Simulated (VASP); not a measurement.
# Fe (Fm-3m) in VASP: notebook

Fe is run at these levels: PBE; tasks: single point, relaxation of cell and atoms.

Everything below comes from runs of VASP 6.6.1. Logs are shortened: lines on timing, memory, paths and dates and some standing lists are left out, and cuts for length are marked.

### Step 1. The cell of the first run

Symmetry: Fm-3m, No. 225, cubic system. The conventional cell has a = 3.640 Å, b = 3.640 Å, c = 3.640 Å, α = 90.00°, β = 90.00°, γ = 90.00°. Fe (site symmetry m-3m) has 12 Fe at 2.57 Å within 3.4 Å.

This isn't the form of Fe at room conditions, which is bcc.

### Step 2. Single point, PBE, collinear spin, ferromagnetic start

INCAR

```
SYSTEM = Fe
PREC     = Accurate       ! precision mode
ENCUT    = 520            ! plane-wave cutoff, eV
EDIFF    = 1E-7           ! SCF threshold, eV
ISMEAR   = 0              ! smearing method
SIGMA    = 0.1            ! smearing width, eV
LREAL    = .False.        ! projectors in reciprocal space
LASPH    = .True.         ! aspherical terms in the spheres
NELM     = 150            ! most SCF steps
ALGO     = Fast           ! electronic algorithm
ISIF     = 2              ! what is computed and relaxed
LWAVE    = .False.        ! write WAVECAR
LCHARG   = .True.         ! write CHGCAR
ISPIN    = 2              ! spin polarisation
MAGMOM   = 3              ! initial moments
LORBIT   = 11             ! projections on sites
LMAXMIX  = 4              ! l up to which the mixer works
GGA      = PE             ! functional
LELF     = .True.         ! ELF
LVHAR    = .True.       
NBANDS   = 14             ! bands
```

KPOINTS

```
Automatic mesh
0
Gamma
  20 20 20
  0 0 0
```

POSCAR

```
Fe
1.0
    0.0000000000      1.8201622043      1.8201622043
    1.8201622043      0.0000000000      1.8201622043
    1.8201622043      1.8201622043      0.0000000000
Fe
1
Direct
    0.0000000000      0.0000000000      0.0000000000
```

Potentials or basis: VASP PAW PBE potentials, release 64 (Fe).

The run is started by

```bash
cat potpaw_PBE.64/Fe/POTCAR > POTCAR
mpirun -np 1 vasp_std > vasp.out
```

OUTCAR:

```text
SYSTEM = Fe
   PREC = Accurate
   ENCUT = 520
   EDIFF = 1E-7
   ISMEAR = 0
   LREAL = .False.
   LASPH = .True.
   NELM = 150
   ISIF = 2
   ISPIN = 2
   LORBIT = 11
   GGA = PE

 ion  position               nearest neighbor table
   1  0.000  0.000  0.000-

  LATTYP: Found a face centered cubic cell.
 ALAT       =     3.6403244086

  Lattice vectors:

 A1 = (   0.0000000000,   1.8201622043,   1.8201622043)
 A2 = (   1.8201622043,   0.0000000000,   1.8201622043)
 A3 = (   1.8201622043,   1.8201622043,   0.0000000000)

Analysis of symmetry for initial positions (statically):
=====================================================================
 Subroutine PRICEL returns:
 Original cell was already a primitive cell.

 Routine SETGRP: Setting up the symmetry group for a
 face centered cubic supercell.

 Subroutine GETGRP returns: Found 48 space group operations
 (whereof 48 operations were pure point group operations)
 out of a pool of 48 trial point group operations.

The static configuration has the point symmetry O_h .

Analysis of symmetry for dynamics (positions and initial velocities):
=====================================================================
 Subroutine PRICEL returns:
 Original cell was already a primitive cell.

 Routine SETGRP: Setting up the symmetry group for a
 face centered cubic supercell.

 Subroutine GETGRP returns: Found 48 space group operations
 (whereof 48 operations were pure point group operations)
 out of a pool of 48 trial point group operations.

The dynamic configuration has the point symmetry O_h .

Analysis of structural, dynamic, and magnetic symmetry:
=====================================================================
 Subroutine PRICEL returns:
 Original cell was already a primitive cell.

 Routine SETGRP: Setting up the symmetry group for a
 face centered cubic supercell.

 Subroutine GETGRP returns: Found 48 space group operations
 (whereof 48 operations were pure point group operations)
 out of a pool of 48 trial point group operations.

The overall configuration has the point symmetry O_h .

 Subroutine INISYM returns: Found 48 space group operations
 (whereof 48 operations are pure point group operations),
 and found     1 'primitive' translations

----------------------------------------------------------------------------------------

                                     Primitive cell

  volume of cell :      12.0604

  direct lattice vectors                    reciprocal lattice vectors
     0.000000000  1.820162204  1.820162204    -0.274700793  0.274700793  0.274700793
     1.820162204  0.000000000  1.820162204     0.274700793 -0.274700793  0.274700793
     1.820162204  1.820162204  0.000000000     0.274700793  0.274700793 -0.274700793

  length of vectors
     2.574098075  2.574098075  2.574098075     0.475795729  0.475795729  0.475795729

  position of ions in fractional coordinates (direct lattice)
     0.000000000  0.000000000  0.000000000

  ion indices of the primitive-cell ions
   primitive index   ion index
                 1           1

----------------------------------------------------------------------------------------

 KPOINTS: Automatic mesh

Automatic generation of k-mesh.
 Grid dimensions read from file:
 generate k-points for:   20   20   20

 Generating k-lattice:

  Cartesian coordinates                     Fractional coordinates (reciprocal lattice)
    -0.013735040  0.013735040  0.013735040     0.050000000  0.000000000  0.000000000
     0.013735040 -0.013735040  0.013735040     0.000000000  0.050000000  0.000000000
     0.013735040  0.013735040 -0.013735040     0.000000000  0.000000000  0.050000000

  Length of vectors
     0.023789786  0.023789786  0.023789786

  Shift w.r.t. Gamma in fractional coordinates (k-lattice)
     0.000000000  0.000000000  0.000000000

 Subroutine IBZKPT returns following result:
 ===========================================

 Found    256 irreducible k-points:

 Following reciprocal coordinates:
            Coordinates               Weight
  0.000000  0.000000  0.000000      1.000000
  0.050000  0.000000  0.000000      8.000000
  0.100000  0.000000  0.000000      8.000000
  0.150000  0.000000  0.000000      8.000000
  0.200000  0.000000  0.000000      8.000000
  0.250000  0.000000  0.000000      8.000000
[... 16 lines left out ...]
 -0.400000  0.050000  0.000000     24.000000
 -0.350000  0.050000  0.000000     24.000000
 [... further k-points ...]
   k-points           NKPTS =    256   k-points in BZ     NKDIM =    256   number of bands    NBANDS=     14
   number of dos      NEDOS =    301   number of ions     NIONS =      1
   total plane-waves  NPLWV =   8000
   dimension x,y,z NGX =    20 NGY =   20 NGZ =   20
   dimension x,y,z NGXF=    40 NGYF=   40 NGZF=   40
   ions per type =               1
   NGX,Y,Z   is equivalent  to a cutoff of  12.92, 12.92, 12.92 a.u.
   NGXF,Y,Z  is equivalent  to a cutoff of  25.83, 25.83, 25.83 a.u.
 SYSTEM =  Fe
   PREC   = accura    normal or accurate (medium, high low for compatibility)
   ISTART =      0    job   : 0-new  1-cont  2-samecut
   ICHARG =      2    charge: 1-file 2-atom 10-const
   ISPIN  =      2    spin polarized calculation?
   LNONCOLLINEAR =      F non collinear calculations
   LSORBIT =      F    spin-orbit coupling
   LASPH  =      T    aspherical Exc in radial PAW
   ENCUT  =  520.0 eV  38.22 Ry    6.18 a.u.   4.79  4.79  4.79*2*pi/ulx,y,z
   NELM   =    150;   NELMIN=  2; NELMDL= -5     # of ELM steps
   EDIFF  = 0.1E-06   stopping-criterion for ELM
   LREAL  =      F    real-space projection
   EDIFFG = 0.1E-05   stopping-criterion for IOM
   NSW    =      0    number of steps for IOM
   IBRION =     -1    ionic relax: 0-MD 1-quasi-New 2-CG
   NFREE  =      0    steps in history (QN), initial steepest desc. (CG)
   ISIF   =      2    stress and relaxation
   ISYM   =      2    0-nonsym 1-usesym 2-fastsym
   POTIM  = 0.5000    time-step for ionic-motion
   TEBEG  =    0.0;   TEEND  =   0.0 temperature during run
   PSTRESS=    0.0 pullay stress
   NELECT =       8.0000    total number of electrons
   NUPDOWN=      -1.0000    fix difference up-down
   EMIN   =  10.00;   EMAX   =-10.00  energy-range for DOS
   EFERMI =   0.00;   METHOD = LEGACY
   ISMEAR =     0;   SIGMA  =   0.10  broadening in eV -4-tet -1-fermi 0-gaus
   EFERMI_NEDOS =   21; number of points for ismear=-14 and -15
   IALGO  =     68    algorithm
   IMIX   =      4    mixing-type and parameters
     AMIX     =   0.40;   BMIX     =  1.00
     AMIX_MAG =   1.60;   BMIX_MAG =  1.00
  volume/ion in A,a.u.               =      12.06        81.39
  Fermi-wavevector in a.u.,A,eV,Ry     =   1.427747  2.698052 27.734971  2.038463
  Thomas-Fermi vector in A             =   2.547884
   LORBIT       =     11    0 simple, 1 ext, 2 COOP (PROOUT), +10 PAW based schemes
   GGA     = PE    functional components
   LHFCALC =     F    Hartree Fock is set to
   AEXX    =    0.0000 exact exchange contribution
   IVDW    =     0    specifies the selected vdW correction
   LEPSILON=     F    determine dielectric tensor
   LRPA    =     F    only Hartree local field effects (RPA)
 spin polarized calculation
 RMM-DIIS sequential band-by-band and
 Gauss-broadening in eV      SIGMA  =   0.10
  energy-cutoff  :      520.00
  volume of cell :       12.06
 maximum number of plane-waves:       335
   NGX =  9   NGY =  9   NGZ =  9

 number of electron       8.0000007 magnetization       2.6024105

 Free energy of the ion-electron system (eV)
  ---------------------------------------------------
  ext. energy  EPLUGINS =         0.00000000
  ---------------------------------------------------
  free energy    TOTEN  =        -8.08795728 eV

  energy without entropy =       -8.08268270  energy(sigma->0) =       -8.08531999

 E-fermi :   5.4653     XC(G=0): -12.7669

 val. band max:        5.4647541142   @ k =   0.4000   0.0500   0.0000
 cond. band min:       5.4674695602   @ k =   0.5000   0.0500   0.0000
 fundamental gap:      0.0027154460
 Fermi energy:         5.4653052309

 spin component 1

 k-point     1 :       0.0000    0.0000    0.0000
  band No.  band energies     occupation
      1      -2.8953      1.00000
      2       3.0170      1.00000
      3       3.0170      1.00000
      4       3.0170      1.00000
      5       3.9843      1.00000
      6       3.9843      1.00000
      7      27.2142      0.00000
      8      31.2218      0.00000
      9      31.2218      0.00000
     10      31.2218      0.00000
     11      33.9968      0.00000
     12      33.9968      0.00000
     13      33.9968      0.00000
     14      36.6470      0.00000

 k-point     2 :       0.0500    0.0000    0.0000
  band No.  band energies     occupation
      1      -2.8016      1.00000
      2       2.9896      1.00000
      3       3.0410      1.00000
      4       3.0410      1.00000
      5       3.9739      1.00000
      6       3.9739      1.00000
      7      27.0154      0.00000
      8      29.9810      0.00000
      9      31.0318      0.00000
     10      31.0318      0.00000
     11      34.2820      0.00000
     12      34.2820      0.00000
     13      34.7185      0.00000
     14      37.4085      0.00000
[... 343 lines left out ...]
      1       0.5992      1.00000
      2       2.8687      1.00000
      3       2.9305      1.00000
      4       4.0285      1.00000
      5       4.7259      1.00000
      6       5.2992      0.99060
      7      12.8566      0.00000
      8      25.5039      0.00000
      9      27.8498      0.00000
     10      29.2626      0.00000
     11      31.4940      0.00000
     12      32.7774      0.00000
     13      37.8197      0.00000
     14      45.3933      0.00000

 k-point    24 :      -0.3500    0.0500    0.0000
  band No.  band energies     occupation
      1       0.4328      1.00000
      2       2.9464      1.00000
      3       2.9962      1.00000
      4       3.4254      1.00000
      5       4.5355      1.00000
      6       4.9308      1.00000
      7      14.5526      0.00000
      8      25.6487      0.00000
      9      28.0395      0.00000
     10      30.0754      0.00000
     11      31.4745      0.00000
     12      33.2154      0.00000
     13      37.4915      0.00000
     14      43.4016      0.00000

 [... further k-points ...]

 spin component 2

 k-point     1 :       0.0000    0.0000    0.0000
  band No.  band energies     occupation
      1      -2.6532      1.00000
      2       5.3925      0.84834
      3       5.3926      0.84814
      4       5.3926      0.84813
      5       6.9866      0.00000
      6       6.9867      0.00000
      7      26.8351      0.00000
      8      31.6159      0.00000
      9      31.6159      0.00000
     10      31.6159      0.00000
     11      34.7381      0.00000
     12      34.7381      0.00000
     13      34.7381      0.00000
     14      36.0068      0.00000

 k-point     2 :       0.0500    0.0000    0.0000
  band No.  band energies     occupation
      1      -2.5591      1.00000
      2       5.3526      0.94451
      3       5.4197      0.74042
      4       5.4198      0.74023
      5       6.9722      0.00000
      6       6.9723      0.00000
      7      26.7262      0.00000
      8      30.3521      0.00000
      9      31.4807      0.00000
     10      31.4807      0.00000
     11      34.9588      0.00000
     12      34.9588      0.00000
     13      35.1014      0.00000
     14      37.0895      0.00000
[... 343 lines left out ...]
      1       1.8087      1.00000
      2       4.9452      1.00000
      3       5.4343      0.66950
      4       5.5084      0.27112
      5       7.5600      0.00000
      6       7.8672      0.00000
      7      14.2489      0.00000
      8      25.3850      0.00000
      9      28.4301      0.00000
     10      29.9965      0.00000
     11      32.1816      0.00000
     12      33.3602      0.00000
     13      38.3245      0.00000
     14      46.3010      0.00000

 k-point    24 :      -0.3500    0.0500    0.0000
  band No.  band energies     occupation
      1       1.3175      1.00000
      2       4.6907      1.00000
      3       5.4953      0.33551
      4       5.5767      0.05754
      5       7.3475      0.00000
      6       7.6858      0.00000
      7      15.7339      0.00000
      8      25.6201      0.00000
      9      28.5535      0.00000
     10      30.8456      0.00000
     11      32.1269      0.00000
     12      33.7472      0.00000
     13      37.8966      0.00000
     14      44.2871      0.00000

 [... further k-points ...]
[... 5 lines left out ...]
  --------------------------------------------------------------------------------------
  -------------------------------------------------------------------------------------
  Total       -0.0183554     -0.0183554     -0.0183554      0.0000000     -0.0000000     -0.0000000
  in kB       -2.4384551     -2.4384551     -2.4384551      0.0000000     -0.0000000     -0.0000000
  external PRESSURE =      -2.4384551 kB  Pullay stress =       0.0000000 kB

 VOLUME and BASIS-vectors are now :
 -----------------------------------------------------------------------------
  energy-cutoff  :      520.00
  volume of cell :       12.06
      direct lattice vectors                 reciprocal lattice vectors
     0.000000000  1.820162204  1.820162204    -0.274700793  0.274700793  0.274700793
     1.820162204  0.000000000  1.820162204     0.274700793 -0.274700793  0.274700793
     1.820162204  1.820162204  0.000000000     0.274700793  0.274700793 -0.274700793

 POSITION                                       TOTAL-FORCE (eV/Angst)
 -----------------------------------------------------------------------------------
      0.00000      0.00000      0.00000         0.000000      0.000000      0.000000
 -----------------------------------------------------------------------------------
    total drift:                               -0.000000     -0.000000     -0.000000

  FREE ENERGIE OF THE ION-ELECTRON SYSTEM (eV)
  ---------------------------------------------------
  free  energy   TOTEN  =        -8.0879572755 eV

  energy  without entropy=       -8.0826826961  energy(sigma->0) =       -8.08531999

 total charge

# of ion       s       p       d       tot
------------------------------------------
    1        0.472   0.498   6.181   7.151

 magnetization (x)

# of ion       s       p       d       tot
------------------------------------------
    1       -0.016  -0.050   2.668   2.601
```

Run time: 62 s. Hardware: 1 thread of AMD EPYC 9R45 (Zen 5), shared host; peak memory 0.15 GiB.

Results:

```
Free energy                                           : -8.0880 eV
Pressure                                              : -0.2 GPa
Net moment                                            : 2.60 μB per cell
Site moments                                          : Fe +2.60 μB
Valence electrons inside the program's atomic spheres : Fe 7.15
```

Levels at points of the mesh, in eV from the Fermi level:
Spin up:
```csv
k point,band 1,band 2,band 3,band 4,band 5,band 6,band 7,band 8,band 9,band 10
"(0.00, 0.00, 0.00)",-8.36,-2.45,-2.45,-2.45,-1.48,-1.48,21.75,25.76,25.76,25.76
"(0.50, 0.00, 0.00)",-4.86,-2.61,-2.61,-0.56,-0.56,-0.16,5.95,20.38,23.41,23.41
"(0.50, 0.50, 0.00)",-4.97,-4.33,-0.71,-0.28,-0.28,2.45,9.17,14.00,14.00,18.84
```
Spin down:
```csv
k point,band 1,band 2,band 3,band 4,band 5,band 6,band 7,band 8
"(0.00, 0.00, 0.00)",-8.12,-0.07,-0.07,-0.07,1.52,1.52,21.37,26.15
"(0.50, 0.00, 0.00)",-3.44,-0.05,-0.05,-0.02,2.31,2.31,7.63,20.03
"(0.50, 0.50, 0.00)",-3.17,-2.42,2.42,2.44,2.44,2.69,10.71,14.49
```

(Continued in part 2 of 2.)
